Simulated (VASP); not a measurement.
# As2S (P6/mmm) in VASP: a series of runs

As2S is run at these levels: PBE; tasks: relaxation of cell and atoms, single point.

All numbers are computed with VASP 6.6.1; they aren't measurements. Logs are shortened: lines on timing, memory, paths and dates and some standing lists are left out, and cuts for length are marked.

## 1. The cell of the first run

Symmetry: P6/mmm, No. 191, hexagonal system. The conventional cell has a = 4.518 Å, b = 4.518 Å, c = 3.149 Å, α = 90.00°, β = 90.00°, γ = 120.00°. Within 3.4 Å of As (site symmetry -6m2) lie 5 As at 2.61 to 3.15 Å and 6 S at 3.05 Å. S (site symmetry 6/mmm) has 12 As at 3.05 Å and 2 S at 3.15 Å within 4.0 Å.

The cell was generated, and may not be a known phase.

## 2. Relaxation of cell and atoms, PBE

Contents of INCAR:

```
PREC = Accurate ; ENCUT = 500
EDIFF = 1E-7 ; ISMEAR = 0
SIGMA = 0.1 ; LREAL = F
LASPH = T ; NELM = 120
ALGO = Normal ; ISIF = 3
LWAVE = F ; LCHARG = F
GGA = PE ; IBRION = 2
NSW = 100 ; EDIFFG = -0.01
GGA_COMPAT = F ; NELMIN = 4
```

Contents of KPOINTS:

```
Automatic mesh
0
Gamma
  12 12 14
```

Contents of POSCAR:

```
As2S
1.0
    4.5179548435      0.0000000000      0.0000000000
   -2.2589774217      3.9126636676      0.0000000000
    0.0000000000      0.0000000000      3.1487025454
As S
2 1
Direct
    0.3333333333      0.6666666667      0.5000000000
    0.6666666667      0.3333333333      0.5000000000
    0.0000000000      0.0000000000      0.0000000000
```

Potentials or basis: VASP PAW PBE potentials, release 64 (As, S).

Launch:

```
cat potpaw_PBE.64/As/POTCAR potpaw_PBE.64/S/POTCAR > POTCAR
mpirun -np 1 vasp_std > vasp.out
```

OUTCAR:

```text
PREC = Accurate
   ENCUT = 500
   EDIFF = 1E-7
   ISMEAR = 0
   LREAL = F
   LASPH = T
   NELM = 120
   ISIF = 3
   GGA = PE
   IBRION = 2
   NSW = 100
   EDIFFG = -0.01
   NELMIN = 4

 ion  position               nearest neighbor table
   1  0.333  0.667  0.500-   2 2.61   2 2.61   2 2.61
   2  0.667  0.333  0.500-   1 2.61   1 2.61   1 2.61
   3  0.000  0.000  0.000-

  LATTYP: Found a hexagonal cell.
 ALAT       =     4.5179548435
 C/A-ratio  =     0.6969309465

  Lattice vectors:

 A1 = (   4.5179548435,   0.0000000000,   0.0000000000)
 A2 = (  -2.2589774217,   3.9126636676,   0.0000000000)
 A3 = (   0.0000000000,   0.0000000000,   3.1487025454)

Analysis of symmetry for initial positions (statically):
=====================================================================
 Subroutine PRICEL returns:
 Original cell was already a primitive cell.

 Routine SETGRP: Setting up the symmetry group for a
 hexagonal supercell.

 Subroutine GETGRP returns: Found 24 space group operations
 (whereof 24 operations were pure point group operations)
 out of a pool of 24 trial point group operations.

The static configuration has the point symmetry D_6h.

Analysis of symmetry for dynamics (positions and initial velocities):
=====================================================================
 Subroutine PRICEL returns:
 Original cell was already a primitive cell.

 Routine SETGRP: Setting up the symmetry group for a
 hexagonal supercell.

 Subroutine GETGRP returns: Found 24 space group operations
 (whereof 24 operations were pure point group operations)
 out of a pool of 24 trial point group operations.

The dynamic configuration has the point symmetry D_6h.

 Subroutine INISYM returns: Found 24 space group operations
 (whereof 24 operations are pure point group operations),
 and found     1 'primitive' translations

----------------------------------------------------------------------------------------

                                     Primitive cell

  volume of cell :      55.6604

  direct lattice vectors                    reciprocal lattice vectors
     4.517954844  0.000000000  0.000000000     0.221339087  0.127790181  0.000000000
    -2.258977422  3.912663668  0.000000000     0.000000000  0.255580363  0.000000000
     0.000000000  0.000000000  3.148702545     0.000000000  0.000000000  0.317591130

  length of vectors
     4.517954844  4.517954843  3.148702545     0.255580363  0.255580363  0.317591130

  position of ions in fractional coordinates (direct lattice)
     0.333333333  0.666666667  0.500000000
     0.666666667  0.333333333  0.500000000
     0.000000000  0.000000000  0.000000000

  ion indices of the primitive-cell ions
   primitive index   ion index
                 1           1
                 2           2
                 3           3

----------------------------------------------------------------------------------------

 KPOINTS: Automatic mesh

Automatic generation of k-mesh.
 Grid dimensions read from file:
 generate k-points for:   12   12   14

 Generating k-lattice:

  Cartesian coordinates                     Fractional coordinates (reciprocal lattice)
     0.018444924  0.010649182  0.000000000     0.083333333  0.000000000  0.000000000
     0.000000000  0.021298364  0.000000000     0.000000000  0.083333333  0.000000000
     0.000000000  0.000000000  0.022685081     0.000000000  0.000000000  0.071428571

  Length of vectors
     0.021298364  0.021298364  0.022685081

  Shift w.r.t. Gamma in fractional coordinates (k-lattice)
     0.000000000  0.000000000  0.000000000

 Subroutine IBZKPT returns following result:
 ===========================================

 Found    152 irreducible k-points:

 Following reciprocal coordinates:
            Coordinates               Weight
  0.000000  0.000000  0.000000      1.000000
  0.083333  0.000000  0.000000      6.000000
  0.166667  0.000000  0.000000      6.000000
  0.250000  0.000000  0.000000      6.000000
  0.333333  0.000000  0.000000      6.000000
  0.416667  0.000000  0.000000      6.000000
[... 16 lines left out ...]
  0.250000  0.000000  0.071429     12.000000
  0.333333  0.000000  0.071429     12.000000
 [... further k-points ...]
   k-points           NKPTS =    152   k-points in BZ     NKDIM =    152   number of bands    NBANDS=     12
   number of dos      NEDOS =    301   number of ions     NIONS =      3
   total plane-waves  NPLWV =  31104
   dimension x,y,z NGX =    36 NGY =   36 NGZ =   24
   dimension x,y,z NGXF=    72 NGYF=   72 NGZF=   48
   ions per type =               2   1
   NGX,Y,Z   is equivalent  to a cutoff of  13.25, 13.25, 12.67 a.u.
   NGXF,Y,Z  is equivalent  to a cutoff of  26.49, 26.49, 25.34 a.u.
 SYSTEM =  unknown system
   PREC   = accura    normal or accurate (medium, high low for compatibility)
   ISTART =      0    job   : 0-new  1-cont  2-samecut
   ICHARG =      2    charge: 1-file 2-atom 10-const
   ISPIN  =      1    spin polarized calculation?
   LNONCOLLINEAR =      F non collinear calculations
   LSORBIT =      F    spin-orbit coupling
   LASPH  =      T    aspherical Exc in radial PAW
   ENCUT  =  500.0 eV  36.75 Ry    6.06 a.u.   8.24  8.24  5.74*2*pi/ulx,y,z
   NELM   =    120;   NELMIN=  4; NELMDL= -5     # of ELM steps
   EDIFF  = 0.1E-06   stopping-criterion for ELM
   LREAL  =      F    real-space projection
   EDIFFG = -.1E-01   stopping-criterion for IOM
   NSW    =    100    number of steps for IOM
   IBRION =      2    ionic relax: 0-MD 1-quasi-New 2-CG
   NFREE  =      1    steps in history (QN), initial steepest desc. (CG)
   ISIF   =      3    stress and relaxation
   ISYM   =      2    0-nonsym 1-usesym 2-fastsym
   POTIM  = 0.5000    time-step for ionic-motion
   TEBEG  =    0.0;   TEEND  =   0.0 temperature during run
   PSTRESS=    0.0 pullay stress
   NELECT =      16.0000    total number of electrons
   NUPDOWN=      -1.0000    fix difference up-down
   EMIN   =  10.00;   EMAX   =-10.00  energy-range for DOS
   EFERMI =   0.00;   METHOD = LEGACY
   ISMEAR =     0;   SIGMA  =   0.10  broadening in eV -4-tet -1-fermi 0-gaus
   EFERMI_NEDOS =   21; number of points for ismear=-14 and -15
   IALGO  =     38    algorithm
   IMIX   =      4    mixing-type and parameters
     AMIX     =   0.40;   BMIX     =  1.00
     AMIX_MAG =   1.60;   BMIX_MAG =  1.00
  volume/ion in A,a.u.               =      18.55       125.20
  Fermi-wavevector in a.u.,A,eV,Ry     =   1.080437  2.041730 15.882683  1.167344
  Thomas-Fermi vector in A             =   2.216428
   LORBIT       =      0    0 simple, 1 ext, 2 COOP (PROOUT), +10 PAW based schemes
   GGA     = PE    functional components
   LHFCALC =     F    Hartree Fock is set to
   AEXX    =    0.0000 exact exchange contribution
   IVDW    =     0    specifies the selected vdW correction
   LEPSILON=     F    determine dielectric tensor
   LRPA    =     F    only Hartree local field effects (RPA)
 conjugate gradient relaxation of ions
 non-spin polarized calculation
 Gauss-broadening in eV      SIGMA  =   0.10
  energy-cutoff  :      500.00
  volume of cell :       55.66
 maximum number of plane-waves:      1433
 NGX is ok and might be reduce to    36

--------------------------------------- Ionic step        1  -------------------------------------------

 number of electron      16.0000000 magnetization

 Free energy of the ion-electron system (eV)
  ---------------------------------------------------
  ext. energy  EPLUGINS =         0.00000000
  ---------------------------------------------------
  free energy    TOTEN  =       -11.88662115 eV

  energy without entropy =      -11.87820104  energy(sigma->0) =      -11.88241110

------------------------ aborting loop because EDIFF is reached ----------------------------------------

  FORCE on cell =-STRESS in cart. coord.  units (eV):
  Direction    XX          YY          ZZ          XY          YZ          ZX
  --------------------------------------------------------------------------------------
  -------------------------------------------------------------------------------------
  Total        0.0442518      0.0442518      0.3443030      0.0000000      0.0000000      0.0000000
  in kB        1.2737830      1.2737830      9.9107234      0.0000000      0.0000000      0.0000000
  external PRESSURE =       4.1527631 kB  Pullay stress =       0.0000000 kB
[... 207 lines left out ...]
  energy  without entropy=      -11.8807059735  energy(sigma->0) =      -11.88504465

--------------------------------------- Ionic step        7  -------------------------------------------

 number of electron      16.0000001 magnetization

 Free energy of the ion-electron system (eV)
  ---------------------------------------------------
  ext. energy  EPLUGINS =         0.00000000
  ---------------------------------------------------
  free energy    TOTEN  =       -11.88950785 eV

  energy without entropy =      -11.88089463  energy(sigma->0) =      -11.88520124

 E-fermi :   6.0547     XC(G=0): -10.6298

 val. band max:        6.0245436358   @ k =   0.3333   0.0833   0.3571
 cond. band min:       6.0570553789   @ k =   0.0833   0.0833   0.3571
 fundamental gap:      0.0325117431
 Fermi energy:         6.0547303266

 k-point     1 :       0.0000    0.0000    0.0000
  band No.  band energies     occupation
      1      -9.1433      2.00000
      2      -4.2262      2.00000
      3      -1.6612      2.00000
      4       1.9749      2.00000
      5       1.9749      2.00000
      6       2.1927      2.00000
      7       2.1927      2.00000
      8       4.6060      2.00000
      9       8.8429      0.00000
     10      10.7378      0.00000
     11      10.9452      0.00000
     12      11.1052      0.00000
[... 331 lines left out ...]
 k-point    24 :       0.3333    0.0000    0.0714
  band No.  band energies     occupation
      1      -8.1339      2.00000
      2      -5.5506      2.00000
      3      -3.6576      2.00000
      4       0.1905      2.00000
      5       3.1114      2.00000
      6       5.1510      2.00000
      7       5.4125      2.00000
      8       6.1817      0.07251
      9       7.8496      0.00000
     10       8.7554      0.00000
     11       9.2790      0.00000
     12      10.0768      0.00000

 [... further k-points ...]

------------------------ aborting loop because EDIFF is reached ----------------------------------------

  FORCE on cell =-STRESS in cart. coord.  units (eV):
  Direction    XX          YY          ZZ          XY          YZ          ZX
  --------------------------------------------------------------------------------------
  -------------------------------------------------------------------------------------
  Total       -0.0231109     -0.0231109     -0.0225480     -0.0000000     -0.0000000     -0.0000000
  in kB       -0.6574088     -0.6574088     -0.6413951     -0.0000000     -0.0000000     -0.0000000
  external PRESSURE =      -0.6520709 kB  Pullay stress =       0.0000000 kB
[... 18 lines left out ...]
  FREE ENERGIE OF THE ION-ELECTRON SYSTEM (eV)
  ---------------------------------------------------
  free  energy   TOTEN  =       -11.8895078490 eV

  energy  without entropy=      -11.8808946272  energy(sigma->0) =      -11.88520124

 reached required accuracy - stopping structural energy minimisation
```

Wall time 5.2 min (1 thread of Intel Xeon 8481C, shared host); peak memory 0.25 GiB.

What came out:

| Item | Value |
| --- | --- |
| Free energy | -11.8895 eV |
| Relaxed volume | 18.77 Å³/atom |
| Relaxed cell | a = 4.509 Å, b = 4.509 Å, c = 3.199 Å, α = 90.00°, β = 90.00°, γ = 120.00° |
| Space group after relaxing (to 0.1 Å) | P6/mmm (No. 191) |
| Energy gained by relaxing | 1.0 meV/atom |
| Ionic steps | 7 |
| Pressure after relaxing | -0.1 GPa |
| Band gap on the k mesh | zero (bands 8 and 9 overlap by 4.23 eV) |

Step by step:
```tsv
step	energy change (eV)	largest force (eV/Å)	pressure (GPa)	volume (Å³)
1	0.0000	0.0000	0.42	55.66
2	-0.0014	0.0000	-0.03	56.05
3	-0.0018	0.0000	-0.45	56.44
4	-0.0026	0.0000	-0.32	56.45
5	-0.0028	0.0000	-0.23	56.46
6	-0.0028	0.0000	-0.23	56.46
7	-0.0029	0.0000	-0.07	56.32
```

Final structure:
```xyz
3
Lattice="4.5086 0.0000 0.0000 -2.2543 3.9046 0.0000 0.0000 0.0000 3.1995" Properties=species:S:1:pos:R:3 pbc="T T T"
As    0.0000    2.6030    1.5997
As    2.2543    1.3015    1.5997
S     0.0000    0.0000    0.0000
```

## 3. Single point, PBE

This run uses another cell than the first one, of 18.70 Å³/atom.

Contents of INCAR:

```
PREC = Accurate ; ENCUT = 500
EDIFF = 1E-6 ; ISMEAR = 0
SIGMA = 0.1 ; LREAL = F
LASPH = T ; NELM = 120
ALGO = Normal ; ISIF = 2
LWAVE = F ; LCHARG = F
GGA = PE ; NBANDS = 15
GGA_COMPAT = F
```

Contents of KPOINTS:

```
Automatic mesh
0
Gamma
  6 6 4
```

Contents of POSCAR:

```
As2S
1.0
    4.4804227497      0.0000000031      0.0000000000
   -2.2402113776      3.8801599194      0.0000000000
    0.0000000000      0.0000000000      3.2278152699
As S
2 1
Direct
    0.3333333333      0.6666666667      0.5000000000
    0.6666666667      0.3333333333      0.5000000000
    0.0000000000      0.0000000000      0.0000000000
```

Potentials or basis: VASP PAW PBE potentials, release 64 (As, S).

Launch:

```
cat potpaw_PBE.64/As/POTCAR potpaw_PBE.64/S/POTCAR > POTCAR
mpirun -np 1 vasp_std > vasp.out
```

OUTCAR:

```text
PREC = Accurate
   ENCUT = 500
   EDIFF = 1E-6
   ISMEAR = 0
   LREAL = F
   LASPH = T
   NELM = 120
   ISIF = 2
   GGA = PE

 ion  position               nearest neighbor table
   1  0.333  0.667  0.500-   2 2.59   2 2.59   2 2.59
   2  0.667  0.333  0.500-   1 2.59   1 2.59   1 2.59
   3  0.000  0.000  0.000-

  LATTYP: Found a hexagonal cell.
 ALAT       =     4.4804227497
 C/A-ratio  =     0.7204264977

  Lattice vectors:

 A1 = (   4.4804227497,   0.0000000031,   0.0000000000)
 A2 = (  -2.2402113776,   3.8801599194,   0.0000000000)
 A3 = (   0.0000000000,   0.0000000000,   3.2278152699)

Analysis of symmetry for initial positions (statically):
=====================================================================
 Subroutine PRICEL returns:
 Original cell was already a primitive cell.

 Routine SETGRP: Setting up the symmetry group for a
 hexagonal supercell.

 Subroutine GETGRP returns: Found 24 space group operations
 (whereof 24 operations were pure point group operations)
[... 175 lines left out ...]
      4       2.0005      2.00000
      5       2.0005      2.00000
      6       2.2682      2.00000
      7       2.2682      2.00000
      8       4.4512      2.00000
      9       8.8083      0.00000
     10      10.6266      0.00000
     11      10.9055      0.00000
     12      11.1569      0.00000
     13      11.1569      0.00000
     14      17.5333      0.00000
[... 347 lines left out ...]
      2      -4.5014      2.00000
      3      -4.5014      2.00000
      4      -0.3420      2.00000
      5       1.0180      2.00000
      6       1.0180      2.00000
      7       5.6086      1.99999
      8       6.8091      0.00000
      9       6.8091      0.00000
     10       7.3289      0.00000
     11       7.3289      0.00000
     12      12.1684      0.00000
     13      13.1879      0.00000
     14      17.2593      0.00000
     15      17.2948      0.00000

------------------------ aborting loop because EDIFF is reached ----------------------------------------

  FORCE on cell =-STRESS in cart. coord.  units (eV):
  Direction    XX          YY          ZZ          XY          YZ          ZX
  --------------------------------------------------------------------------------------
  -------------------------------------------------------------------------------------
  Total        0.1271921      0.1271921     -0.0181762     -0.0000000     -0.0000000     -0.0000000
  in kB        3.6315630      3.6315630     -0.5189617     -0.0000000     -0.0000000     -0.0000000
  external PRESSURE =       2.2480548 kB  Pullay stress =       0.0000000 kB

 VOLUME and BASIS-vectors are now :
 -----------------------------------------------------------------------------
  energy-cutoff  :      500.00
  volume of cell :       56.11
      direct lattice vectors                 reciprocal lattice vectors
     4.480422750  0.000000003  0.000000000     0.223193224  0.128860668  0.000000000
    -2.240211378  3.880159919  0.000000000    -0.000000000  0.257721336  0.000000000
     0.000000000  0.000000000  3.227815270     0.000000000  0.000000000  0.309807073

 POSITION                                       TOTAL-FORCE (eV/Angst)
 -----------------------------------------------------------------------------------
     -0.00000      2.58677      1.61391        -0.000000     -0.000000      0.000000
      2.24021      1.29339      1.61391         0.000000      0.000000      0.000000
      0.00000      0.00000      0.00000        -0.000000      0.000000      0.000000
 -----------------------------------------------------------------------------------
    total drift:                                0.000000      0.000000     -0.000000

  FREE ENERGIE OF THE ION-ELECTRON SYSTEM (eV)
  ---------------------------------------------------
  free  energy   TOTEN  =       -11.8797033570 eV

  energy  without entropy=      -11.8754166739  energy(sigma->0) =      -11.87756002
```

Wall time 19 s (1 thread of Intel Xeon 8481C, shared host); peak memory 0.18 GiB.

What came out:

* Free energy: -11.8797 eV
* Pressure: 0.2 GPa
* Band gap on the k mesh: zero (bands 8 and 9 overlap by 3.86 eV)

Stress tensor (GPa, compression positive):
```
 0.36  0.00  0.00
 0.00  0.36  0.00
 0.00  0.00 -0.05
```

Levels at points of the mesh, in eV from the Fermi level:
| k point | band 5 | band 6 | band 7 | band 8 | band 9 | band 10 | band 11 | band 12 |
| --- | --- | --- | --- | --- | --- | --- | --- | --- |
| (0.00, 0.00, 0.00) | -3.92 | -3.66 | -3.66 | -1.47 | 2.88 | 4.70 | 4.98 | 5.23 |
| (0.50, 0.00, 0.00) | -0.87 | -0.55 | -0.22 | 0.56 | 1.41 | 3.39 | 3.63 | 3.76 |
| (0.00, 0.00, 0.50) | -2.77 | -2.77 | -2.35 | -1.78 | -1.78 | -0.09 | 1.02 | 1.02 |
| (0.50, 0.00, 0.50) | -4.39 | -3.87 | -2.36 | -2.23 | 1.93 | 2.09 | 4.31 | 5.29 |

Caveat: the k points lie up to 0.49 Å⁻¹ apart, too coarse for converged energies and pressures of a metal.

## 4. Single point, PBE

This run uses another cell than the first one, of 18.76 Å³/atom.

Contents of INCAR:

```
SYSTEM = As2S
ALGO     = Normal         ! electronic algorithm
EDIFF    = 1E-6           ! SCF threshold, eV
ENCUT    = 500            ! plane-wave cutoff, eV
GGA      = PE             ! functional
GGA_COMPAT= .False.      
ISIF     = 2              ! what is computed and relaxed
ISMEAR   = 0              ! smearing method
LASPH    = .True.         ! aspherical terms in the spheres
LCHARG   = .False.        ! write CHGCAR
LREAL    = .False.        ! projectors in reciprocal space
LWAVE    = .False.        ! write WAVECAR
NBANDS   = 15             ! bands
NELM     = 120            ! most SCF steps
PREC     = Accurate       ! precision mode
SIGMA    = 0.1            ! smearing width, eV
```

Contents of KPOINTS:

```
k-points
0
Gamma
  12 12 14
  0 0 0
```

Contents of POSCAR:

```
As2S
1.0
    4.5059680793      0.0000000000      0.0000000000
   -2.2529840396      3.9022828253      0.0000000000
    0.0000000000      0.0000000000      3.1998955805
As S
2 1
Direct
    0.3333333333      0.6666666667      0.5000000000
    0.6666666667      0.3333333333      0.5000000000
    0.0000000000      0.0000000000      0.0000000000
```

Launch:

```
cat potpaw_PBE.64/As/POTCAR potpaw_PBE.64/S/POTCAR > POTCAR
mpirun -np 1 vasp_std > vasp.out
```

It took 1.9 min on 1 thread of Intel Xeon (Emerald Rapids), shared host; peak memory 0.26 GiB.

Results (log left out):

- Free energy: -11.8896 eV
- Pressure: 0.0 GPa
- Band gap on the k mesh: zero (bands 8 and 9 overlap by 4.22 eV)

Stress tensor (GPa, compression positive):
```
 0.07  0.00  0.00
 0.00  0.07  0.00
 0.00  0.00 -0.04
```

Levels at points of the mesh, in eV from the Fermi level:
| k point | band 4 | band 5 | band 6 | band 7 | band 8 | band 9 | band 10 | band 11 | band 12 | band 13 |
| --- | --- | --- | --- | --- | --- | --- | --- | --- | --- | --- |
| (0.00, 0.00, 0.00) | -4.09 | -4.09 | -3.87 | -3.87 | -1.46 | 2.79 | 4.67 | 4.89 | 5.05 | 5.05 |
| (0.50, 0.00, 0.00) | -6.19 | -1.07 | -0.75 | -0.27 | 0.39 | 1.43 | 3.34 | 3.36 | 3.48 | 6.92 |
| (0.00, 0.00, 0.50) | -3.83 | -2.87 | -2.87 | -2.61 | -1.95 | -1.95 | -0.39 | 0.86 | 0.86 | 4.69 |
| (0.50, 0.00, 0.50) | -5.81 | -4.59 | -3.95 | -2.59 | -2.39 | 1.66 | 1.86 | 4.05 | 5.06 | 8.21 |

(Part 1 of 2 ends here.)

The gap in the log of VASP goes by the Fermi energy; the results here count the filled bands.